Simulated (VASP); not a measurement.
# Ti (P6/mmm) in VASP: notebook

The runs below take Ti through single point, with LDA.

All numbers are computed with VASP 6.6.1; they aren't measurements. Logs are shortened: lines on timing, memory, paths and dates and some standing lists are left out, and cuts for length are marked.

## Step 1: The cell of the first run

The structure is hexagonal, space group P6/mmm (No. 191). Conventional cell: a = 2.640 Å, b = 2.640 Å, c = 2.636 Å, α = 90.00°, β = 90.00°, γ = 120.00°. Ti (site symmetry 6/mmm) has 8 Ti at 2.64 Å within 3.5 Å.

This isn't the form of Ti at room conditions, which is hcp.

## Step 2: Single point, LDA

INCAR reads:

```
SYSTEM = Ti
  PREC = Accurate
  ENCUT = 500
  EDIFF = 1E-6
  ISMEAR = -1
  SIGMA = 0.1
  LREAL = .FALSE.
  LASPH = .TRUE.
  NELM = 120
  ALGO = Normal
  ISIF = 2
  LWAVE = .FALSE.
  LCHARG = .FALSE.
  NBANDS = 12
  GGA_COMPAT = .FALSE.
```

KPOINTS reads:

```
Automatic mesh
0
G
  16 16 15
  0 0 0
```

POSCAR reads:

```
Ti
1.0
    2.6400629396      0.0000000000      0.0000000000
   -1.3200314698      2.2863615732      0.0000000000
    0.0000000000      0.0000000000      2.6360028095
Ti
1
Direct
    0.0000000000      0.0000000000      0.0000000000
```

Potentials or basis: VASP PAW LDA potentials, release 64 (Ti_sv).

Started as:

```console
$ cat potpaw_LDA.64/Ti_sv/POTCAR > POTCAR
$ mpirun -np 1 vasp_std > vasp.out
```

OUTCAR:

```text
SYSTEM = Ti
   PREC = Accurate
   ENCUT = 500
   EDIFF = 1E-6
   ISMEAR = -1
   LREAL = .FALSE.
   LASPH = .TRUE.
   NELM = 120
   ISIF = 2

 ion  position               nearest neighbor table
   1  0.000  0.000  0.000-

  LATTYP: Found a hexagonal cell.
 ALAT       =     2.6400629396
 C/A-ratio  =     0.9984621086

  Lattice vectors:

 A1 = (   2.6400629396,   0.0000000000,   0.0000000000)
 A2 = (  -1.3200314698,   2.2863615732,   0.0000000000)
 A3 = (   0.0000000000,   0.0000000000,   2.6360028095)

Analysis of symmetry for initial positions (statically):
=====================================================================
 Subroutine PRICEL returns:
 Original cell was already a primitive cell.

 Routine SETGRP: Setting up the symmetry group for a
 hexagonal supercell.

 Subroutine GETGRP returns: Found 24 space group operations
 (whereof 24 operations were pure point group operations)
 out of a pool of 24 trial point group operations.

The static configuration has the point symmetry D_6h.

Analysis of symmetry for dynamics (positions and initial velocities):
=====================================================================
 Subroutine PRICEL returns:
 Original cell was already a primitive cell.

 Routine SETGRP: Setting up the symmetry group for a
 hexagonal supercell.

 Subroutine GETGRP returns: Found 24 space group operations
 (whereof 24 operations were pure point group operations)
 out of a pool of 24 trial point group operations.

The dynamic configuration has the point symmetry D_6h.

 Subroutine INISYM returns: Found 24 space group operations
 (whereof 24 operations are pure point group operations),
 and found     1 'primitive' translations

----------------------------------------------------------------------------------------

                                     Primitive cell

  volume of cell :      15.9113

  direct lattice vectors                    reciprocal lattice vectors
     2.640062940  0.000000000  0.000000000     0.378778848  0.218688070  0.000000000
    -1.320031470  2.286361573  0.000000000     0.000000000  0.437376140  0.000000000
     0.000000000  0.000000000  2.636002809     0.000000000  0.000000000  0.379362266

  length of vectors
     2.640062940  2.640062940  2.636002809     0.437376140  0.437376140  0.379362266

  position of ions in fractional coordinates (direct lattice)
     0.000000000  0.000000000  0.000000000

  ion indices of the primitive-cell ions
   primitive index   ion index
                 1           1

----------------------------------------------------------------------------------------

 KPOINTS: Automatic mesh

Automatic generation of k-mesh.
 Grid dimensions read from file:
 generate k-points for:   16   16   15

 Generating k-lattice:

  Cartesian coordinates                     Fractional coordinates (reciprocal lattice)
     0.023673678  0.013668004  0.000000000     0.062500000  0.000000000  0.000000000
     0.000000000  0.027336009  0.000000000     0.000000000  0.062500000  0.000000000
     0.000000000  0.000000000  0.025290818     0.000000000  0.000000000  0.066666667

  Length of vectors
     0.027336009  0.027336009  0.025290818

  Shift w.r.t. Gamma in fractional coordinates (k-lattice)
     0.000000000  0.000000000  0.000000000

 Subroutine IBZKPT returns following result:
 ===========================================

 Found    240 irreducible k-points:

 Following reciprocal coordinates:
            Coordinates               Weight
  0.000000  0.000000  0.000000      1.000000
  0.062500  0.000000  0.000000      6.000000
  0.125000  0.000000  0.000000      6.000000
  0.187500  0.000000  0.000000      6.000000
  0.250000  0.000000  0.000000      6.000000
  0.312500  0.000000  0.000000      6.000000
[... 16 lines left out ...]
  0.187500  0.187500  0.000000      6.000000
  0.250000  0.187500  0.000000     12.000000
 [... further k-points ...]
   k-points           NKPTS =    240   k-points in BZ     NKDIM =    240   number of bands    NBANDS=     12
   number of dos      NEDOS =    301   number of ions     NIONS =      1
   total plane-waves  NPLWV =   8000
   dimension x,y,z NGX =    20 NGY =   20 NGZ =   20
   dimension x,y,z NGXF=    40 NGYF=   40 NGZF=   40
   ions per type =               1
   NGX,Y,Z   is equivalent  to a cutoff of  12.59, 12.59, 12.61 a.u.
   NGXF,Y,Z  is equivalent  to a cutoff of  25.19, 25.19, 25.23 a.u.
 SYSTEM =  Ti
   PREC   = accura    normal or accurate (medium, high low for compatibility)
   ISTART =      0    job   : 0-new  1-cont  2-samecut
   ICHARG =      2    charge: 1-file 2-atom 10-const
   ISPIN  =      1    spin polarized calculation?
   LNONCOLLINEAR =      F non collinear calculations
   LSORBIT =      F    spin-orbit coupling
   LASPH  =      T    aspherical Exc in radial PAW
   ENCUT  =  500.0 eV  36.75 Ry    6.06 a.u.   4.81  4.81  4.81*2*pi/ulx,y,z
   NELM   =    120;   NELMIN=  2; NELMDL= -5     # of ELM steps
   EDIFF  = 0.1E-05   stopping-criterion for ELM
   LREAL  =      F    real-space projection
   EDIFFG = 0.1E-04   stopping-criterion for IOM
   NSW    =      0    number of steps for IOM
   IBRION =     -1    ionic relax: 0-MD 1-quasi-New 2-CG
   NFREE  =      0    steps in history (QN), initial steepest desc. (CG)
   ISIF   =      2    stress and relaxation
   ISYM   =      2    0-nonsym 1-usesym 2-fastsym
   POTIM  = 0.5000    time-step for ionic-motion
   TEBEG  =    0.0;   TEEND  =   0.0 temperature during run
   PSTRESS=    0.0 pullay stress
   NELECT =      12.0000    total number of electrons
   NUPDOWN=      -1.0000    fix difference up-down
   EMIN   =  10.00;   EMAX   =-10.00  energy-range for DOS
   EFERMI =   0.00;   METHOD = LEGACY
   ISMEAR =    -1;   SIGMA  =   0.10  broadening in eV -4-tet -1-fermi 0-gaus
   EFERMI_NEDOS =   21; number of points for ismear=-14 and -15
   IALGO  =     38    algorithm
   IMIX   =      4    mixing-type and parameters
     AMIX     =   0.40;   BMIX     =  1.00
     AMIX_MAG =   1.60;   BMIX_MAG =  1.00
  volume/ion in A,a.u.               =      15.91       107.37
  Fermi-wavevector in a.u.,A,eV,Ry     =   1.490162  2.815998 30.212873  2.220584
  Thomas-Fermi vector in A             =   2.602979
   LORBIT       =      0    0 simple, 1 ext, 2 COOP (PROOUT), +10 PAW based schemes
   GGA     = CA    functional components
   LHFCALC =     F    Hartree Fock is set to
   AEXX    =    0.0000 exact exchange contribution
   IVDW    =     0    specifies the selected vdW correction
   LEPSILON=     F    determine dielectric tensor
   LRPA    =     F    only Hartree local field effects (RPA)
 non-spin polarized calculation
  energy-cutoff  :      500.00
  volume of cell :       15.91
 maximum number of plane-waves:       418
 NGX is ok and might be reduce to    20

 number of electron      12.0000002 magnetization

 Free energy of the ion-electron system (eV)
  ---------------------------------------------------
  ext. energy  EPLUGINS =         0.00000000
  ---------------------------------------------------
  free energy    TOTEN  =        -8.24537322 eV

  energy without entropy =       -8.21417639  energy(sigma->0) =       -8.22977480

 E-fermi :   8.7258     XC(G=0): -12.1515

 val. band max:        8.7108542249   @ k =   0.1250   0.1250   0.2667
 cond. band min:       8.7261778487   @ k =   0.1875   0.1250   0.1333
 fundamental gap:      0.0153236237
 Fermi energy:         8.7257551032

 k-point     1 :       0.0000    0.0000    0.0000
  band No.  band energies     occupation
      1     -47.0264      2.00000
      2     -23.1776      2.00000
      3     -22.9205      2.00000
      4     -22.9205      2.00000
      5       2.8511      2.00000
      6       7.2354      2.00000
      7       9.9282      0.00001
      8       9.9282      0.00001
      9      13.0914      0.00000
     10      13.0914      0.00000
     11      24.1207      0.00000
     12      25.6610      0.00000

 k-point     2 :       0.0625    0.0000    0.0000
  band No.  band energies     occupation
      1     -47.0168      2.00000
      2     -23.1717      2.00000
      3     -22.9712      2.00000
      4     -22.9314      2.00000
      5       2.9929      2.00000
      6       7.3006      2.00000
      7       9.8018      0.00004
      8      10.0391      0.00000
      9      12.9637      0.00000
     10      13.0720      0.00000
     11      24.3698      0.00000
     12      25.7492      0.00000

 k-point     3 :       0.1250    0.0000    0.0000
  band No.  band energies     occupation
      1     -46.9892      2.00000
      2     -23.1549      2.00000
      3     -23.1144      2.00000
      4     -22.9626      2.00000
      5       3.4022      2.00000
      6       7.4820      1.99999
      7       9.4763      0.00110
      8      10.3637      0.00000
      9      12.6219      0.00000
     10      13.0172      0.00000
     11      25.0707      0.00000
     12      25.7098      0.00000
[... 286 lines left out ...]
 k-point    23 :       0.1875    0.1875    0.0000
  band No.  band energies     occupation
      1     -46.8371      2.00000
      2     -23.7687      2.00000
      3     -23.2294      2.00000
      4     -23.0629      2.00000
      5       5.9297      2.00000
      6       8.1079      1.99586
      7       8.4425      1.88878
      8      11.3086      0.00000
      9      12.5075      0.00000
     10      12.7649      0.00000
     11      22.2012      0.00000
     12      22.7193      0.00000

 k-point    24 :       0.2500    0.1875    0.0000
  band No.  band energies     occupation
      1     -46.7977      2.00000
      2     -23.8992      2.00000
      3     -23.3289      2.00000
      4     -23.0393      2.00000
      5       6.6780      2.00000
      6       7.9072      1.99944
      7       8.7327      0.96537
      8      11.0892      0.00000
      9      12.3110      0.00000
     10      13.6002      0.00000
     11      20.5961      0.00000
     12      21.7041      0.00000

 [... further k-points ...]

------------------------ aborting loop because EDIFF is reached ----------------------------------------

  FORCE on cell =-STRESS in cart. coord.  units (eV):
  Direction    XX          YY          ZZ          XY          YZ          ZX
  --------------------------------------------------------------------------------------
  -------------------------------------------------------------------------------------
  Total        0.1910383      0.1910383      0.1943690      0.0000000     -0.0000000     -0.0000000
  in kB       19.2364994     19.2364994     19.5718756      0.0000000     -0.0000000     -0.0000000
  external PRESSURE =      19.3482915 kB  Pullay stress =       0.0000000 kB

 VOLUME and BASIS-vectors are now :
 -----------------------------------------------------------------------------
  energy-cutoff  :      500.00
  volume of cell :       15.91
      direct lattice vectors                 reciprocal lattice vectors
     2.640062940  0.000000000  0.000000000     0.378778848  0.218688070  0.000000000
    -1.320031470  2.286361573  0.000000000     0.000000000  0.437376140  0.000000000
     0.000000000  0.000000000  2.636002809     0.000000000  0.000000000  0.379362266

 POSITION                                       TOTAL-FORCE (eV/Angst)
 -----------------------------------------------------------------------------------
      0.00000      0.00000      0.00000        -0.000000      0.000000      0.000000
 -----------------------------------------------------------------------------------
    total drift:                               -0.000000      0.000000      0.000000

  FREE ENERGIE OF THE ION-ELECTRON SYSTEM (eV)
  ---------------------------------------------------
  free  energy   TOTEN  =        -8.2453732160 eV

  energy  without entropy=       -8.2141763898  energy(sigma->0) =       -8.22977480
```

Run time: 39 s. Hardware: 1 thread of Intel Xeon 8481C, shared host; peak memory 0.15 GiB.

What came out:

- Free energy: -8.2454 eV
- Pressure: 1.9 GPa
- Band gap on the k mesh: zero (bands 6 and 7 overlap by 0.61 eV)

## Step 3: Single point, LDA

INCAR reads:

```
SYSTEM = Ti
PREC = Accurate ; ENCUT = 500
EDIFF = 1E-6 ; ISMEAR = -1
SIGMA = 0.1 ; LREAL = .False.
LASPH = .True. ; NELM = 120
ALGO = Normal ; ISIF = 2
LWAVE = .False. ; LCHARG = .False.
NBANDS = 25 ; GGA_COMPAT = .False.
```

KPOINTS reads:

```
Automatic mesh
0
Gamma
  8 8 11
  0 0 0
```

POSCAR reads:

```
Ti
1.0
    4.4290078177      0.0000000000      0.0000000000
   -2.2145039089      3.8356332837      0.0000000000
    0.0000000000      0.0000000000      2.7557412685
Ti
3
Direct
    0.0000000000      0.0000000000      0.0000000000
    0.3333333333      0.6666666667      0.5000000000
    0.6666666667      0.3333333333      0.5000000000
```

Potentials or basis: VASP PAW LDA potentials, release 64 (Ti_sv).

Started as:

```console
$ cat potpaw_LDA.64/Ti_sv/POTCAR > POTCAR
$ mpirun -np 1 vasp_std > vasp.out
```

OUTCAR:

```text
SYSTEM = Ti
   PREC = Accurate
   ENCUT = 500
   EDIFF = 1E-6
   ISMEAR = -1
   LREAL = .False.
   LASPH = .True.
   NELM = 120
   ISIF = 2

 ion  position               nearest neighbor table
   1  0.000  0.000  0.000-   2 2.90   3 2.90   2 2.90   3 2.90   3 2.90   3 2.90   2 2.90   2 2.90
                             3 2.90   3 2.90   2 2.90   2 2.90
   2  0.333  0.667  0.500-   3 2.56   3 2.56   3 2.56   1 2.90   1 2.90   1 2.90   1 2.90   1 2.90
                             1 2.90
   3  0.667  0.333  0.500-   2 2.56   2 2.56   2 2.56   1 2.90   1 2.90   1 2.90   1 2.90   1 2.90
                             1 2.90

  LATTYP: Found a hexagonal cell.
 ALAT       =     4.4290078177
 C/A-ratio  =     0.6222028459

  Lattice vectors:

 A1 = (   4.4290078177,   0.0000000000,   0.0000000000)
 A2 = (  -2.2145039089,   3.8356332837,   0.0000000000)
 A3 = (   0.0000000000,   0.0000000000,   2.7557412685)

Analysis of symmetry for initial positions (statically):
=====================================================================
 Subroutine PRICEL returns:
 Original cell was already a primitive cell.

 Routine SETGRP: Setting up the symmetry group for a
 hexagonal supercell.

 Subroutine GETGRP returns: Found 24 space group operations
 (whereof 24 operations were pure point group operations)
 out of a pool of 24 trial point group operations.

The static configuration has the point symmetry D_6h.

Analysis of symmetry for dynamics (positions and initial velocities):
=====================================================================
 Subroutine PRICEL returns:
 Original cell was already a primitive cell.

 Routine SETGRP: Setting up the symmetry group for a
 hexagonal supercell.

 Subroutine GETGRP returns: Found 24 space group operations
 (whereof 24 operations were pure point group operations)
 out of a pool of 24 trial point group operations.

The dynamic configuration has the point symmetry D_6h.
[... 116 lines left out ...]
   ISMEAR =    -1;   SIGMA  =   0.10  broadening in eV -4-tet -1-fermi 0-gaus
   EFERMI_NEDOS =   21; number of points for ismear=-14 and -15
   IALGO  =     38    algorithm
   IMIX   =      4    mixing-type and parameters
     AMIX     =   0.40;   BMIX     =  1.00
     AMIX_MAG =   1.60;   BMIX_MAG =  1.00
  volume/ion in A,a.u.               =      15.60       105.31
  Fermi-wavevector in a.u.,A,eV,Ry     =   1.499852  2.834309 30.607059  2.249555
  Thomas-Fermi vector in A             =   2.611428
   LORBIT       =      0    0 simple, 1 ext, 2 COOP (PROOUT), +10 PAW based schemes
   GGA     = CA    functional components
   LHFCALC =     F    Hartree Fock is set to
   AEXX    =    0.0000 exact exchange contribution
   IVDW    =     0    specifies the selected vdW correction
   LEPSILON=     F    determine dielectric tensor
   LRPA    =     F    only Hartree local field effects (RPA)
 non-spin polarized calculation
  energy-cutoff  :      500.00
  volume of cell :       46.81
 maximum number of plane-waves:      1203
   NGX = 17   NGY = 17   NGZ = 11

 number of electron      36.0000006 magnetization

 Free energy of the ion-electron system (eV)
  ---------------------------------------------------
  ext. energy  EPLUGINS =         0.00000000
  ---------------------------------------------------
  free energy    TOTEN  =       -25.76337860 eV

  energy without entropy =      -25.66545645  energy(sigma->0) =      -25.71441753

 E-fermi :   9.1328     XC(G=0): -12.3057

 val. band max:        9.0725427449   @ k =   0.3750   0.1250   0.0909
 cond. band min:       9.1415960098   @ k =   0.3750  -0.0000   0.0000
 fundamental gap:      0.0690532649
 Fermi energy:         9.1328066455

 k-point     1 :       0.0000    0.0000    0.0000
  band No.  band energies     occupation
      1     -46.8544      2.00000
      2     -46.6050      2.00000
      3     -46.3798      2.00000
      4     -23.5857      2.00000
      5     -23.5857      2.00000
      6     -23.5676      2.00000
[... 661 lines left out ...]
     24      11.4914      0.00000
     25      11.9013      0.00000

 [... further k-points ...]

------------------------ aborting loop because EDIFF is reached ----------------------------------------

  FORCE on cell =-STRESS in cart. coord.  units (eV):
  Direction    XX          YY          ZZ          XY          YZ          ZX
  --------------------------------------------------------------------------------------
  -------------------------------------------------------------------------------------
  Total        0.5618940      0.5618940      0.5603833     -0.0000000      0.0000000     -0.0000000
  in kB       19.2301641     19.2301641     19.1784625     -0.0000000      0.0000000     -0.0000000
  external PRESSURE =      19.2129303 kB  Pullay stress =       0.0000000 kB

 VOLUME and BASIS-vectors are now :
 -----------------------------------------------------------------------------
  energy-cutoff  :      500.00
  volume of cell :       46.81
      direct lattice vectors                 reciprocal lattice vectors
     4.429007818  0.000000000  0.000000000     0.225784203  0.130356570  0.000000000
    -2.214503909  3.835633284  0.000000000     0.000000000  0.260713141  0.000000000
     0.000000000  0.000000000  2.755741269     0.000000000  0.000000000  0.362878769

 POSITION                                       TOTAL-FORCE (eV/Angst)
 -----------------------------------------------------------------------------------
      0.00000      0.00000      0.00000        -0.000000      0.000000      0.000000
     -0.00000      2.55709      1.37787         0.000000     -0.000000      0.000000
      2.21450      1.27854      1.37787        -0.000000      0.000000      0.000000
 -----------------------------------------------------------------------------------
    total drift:                               -0.000000      0.000000      0.000000

  FREE ENERGIE OF THE ION-ELECTRON SYSTEM (eV)
  ---------------------------------------------------
  free  energy   TOTEN  =       -25.7633786022 eV

  energy  without entropy=      -25.6654564527  energy(sigma->0) =      -25.71441753
```

OSZICAR:

```text
N       E                     dE             d eps       ncg     rms          rms(c)
DAV:   1     0.426668084965E+03    0.42667E+03   -0.18353E+04  3000   0.177E+03
DAV:   2     0.195422704410E+02   -0.40713E+03   -0.39984E+03  3061   0.514E+02
DAV:   3    -0.253236171686E+02   -0.44866E+02   -0.43638E+02  5522   0.147E+02
DAV:   4    -0.284495727507E+02   -0.31260E+01   -0.31092E+01  4214   0.361E+01
DAV:   5    -0.285677729804E+02   -0.11820E+00   -0.11814E+00  4714   0.602E+00    0.160E+01
DAV:   6    -0.257668837307E+02    0.28009E+01   -0.98120E+00  3876   0.305E+01    0.441E+00
DAV:   7    -0.258177809786E+02   -0.50897E-01   -0.18841E+00  4443   0.122E+01    0.349E+00
DAV:   8    -0.257405014085E+02    0.77280E-01   -0.77790E-01  4442   0.907E+00    0.232E+00
DAV:   9    -0.257773384330E+02   -0.36837E-01   -0.37175E-01  4106   0.683E+00    0.950E-01
DAV:  10    -0.257626303036E+02    0.14708E-01   -0.82992E-02  4035   0.346E+00    0.104E-01
DAV:  11    -0.257632905084E+02   -0.66020E-03   -0.72148E-03  4128   0.754E-01    0.155E-01
DAV:  12    -0.257634027992E+02   -0.11229E-03   -0.68870E-04  4015   0.236E-01    0.602E-02
DAV:  13    -0.257633802632E+02    0.22536E-04   -0.13715E-04  4310   0.114E-01    0.143E-02
DAV:  14    -0.257633784545E+02    0.18087E-05   -0.14044E-05  3753   0.445E-02    0.493E-03
DAV:  15    -0.257633786022E+02   -0.14766E-06   -0.10163E-06  2037   0.125E-02
   1 F= -.25763379E+02 E0= -.25714418E+02  d E =-.979221E-01
```

Wall time 33 s (1 thread of Intel Xeon 8481C, shared host); peak memory 0.17 GiB.

What came out:

* Free energy: -25.7634 eV
* Pressure: 1.9 GPa
* Band gap on the k mesh: zero (bands 18 and 19 overlap by 0.41 eV)

Levels at points of the mesh, in eV from the Fermi level:
```tsv
k point	band 14	band 15	band 16	band 17	band 18	band 19	band 20	band 21	band 22	band 23
(0.00, 0.00, 0.00)	-2.20	-0.67	-0.67	-0.56	-0.56	0.02	0.76	1.40	1.40	1.96
(0.50, 0.00, 0.00)	-3.47	-2.83	-0.50	-0.48	-0.40	0.05	0.62	1.05	1.59	2.08
```

The gap in the log of VASP goes by the Fermi energy; the results here count the filled bands.